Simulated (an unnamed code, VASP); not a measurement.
# Two plane-wave programs on MoSe2

```
CELL_PARAMETERS angstrom
3.27206 0.00000 0.00000
0.00000 6.83163 0.00000
0.00000 0.00000 27.69630
ATOMIC_POSITIONS crystal
Se 0.50000 0.10485 0.24726
Se 0.00000 0.60599 0.33308
Se 0.00000 0.08694 0.37018
Se 0.50000 0.49137 0.43289
Se 0.50000 0.95697 0.46744
Se 0.00000 0.37327 0.53135
Se 0.00000 0.83880 0.56537
Se 0.50000 0.24796 0.63059
Se 0.50000 0.72457 0.66547
Se 0.00000 0.35284 0.75515
Mo 0.00000 0.92559 0.29467
Mo 0.50000 0.80209 0.38455
Mo 0.00000 0.68459 0.48289
Mo 0.50000 0.56673 0.58111
Mo 0.00000 0.45227 0.67604
```

Alike in both runs: functional PBEsol; k mesh 8 × 4 × 1; occupations gaussian, width 0.05 eV; no spin polarisation.

The unnamed code relaxed the structure, and its values are those at the end. VASP's run is a single point on that final structure, the one shown.

|  | VASP | unnamed code |
| --- | --- | --- |
| version | VASP 6.6.1 | unnamed code |
| potentials or method | VASP PAW PBE potentials, release 64 (Se, Mo_sv), cutoff 520 eV | scalar-relativistic, plane waves, PAW |
| valence electrons in the cell | 130 | 230 |

```tsv
	VASP	unnamed code	unnamed code less VASP
gap on the k mesh at the Fermi level (eV)	none	none	-
rms of the force components (eV/Å)	0.021	0.003	-0.0176
```

VASP's potentials were made for PBE, not for PBEsol. A gap of «none» marks a metal or a gap that the smearing closes. VASP's potentials hold 130 valence electrons a cell and the unnamed code's 230, so a difference there can come from the potentials and not from the codes. The unnamed code's warnings: xc potential rough in thin density.

Run times:

|  | unnamed code | VASP |
| --- | --- | --- |
| wall time | 13 min | not given |
| run on | 4 threads | 1 core |
| processor | Intel Xeon Platinum 8375C (Ice Lake) | virtual AMD Turin |
| launch command | `dft run input.yaml --threads 4 --pin off --max-ram 10240MiB --backend cpu --events-out ev --progress --plain --runs-dir out` | `mpirun -np 1 vasp_std > vasp.out` |

Each run was timed once on a host shared with other jobs, which can slow it. The unnamed code's time covers its whole relaxation, of 14 steps. The unnamed code was a development build.
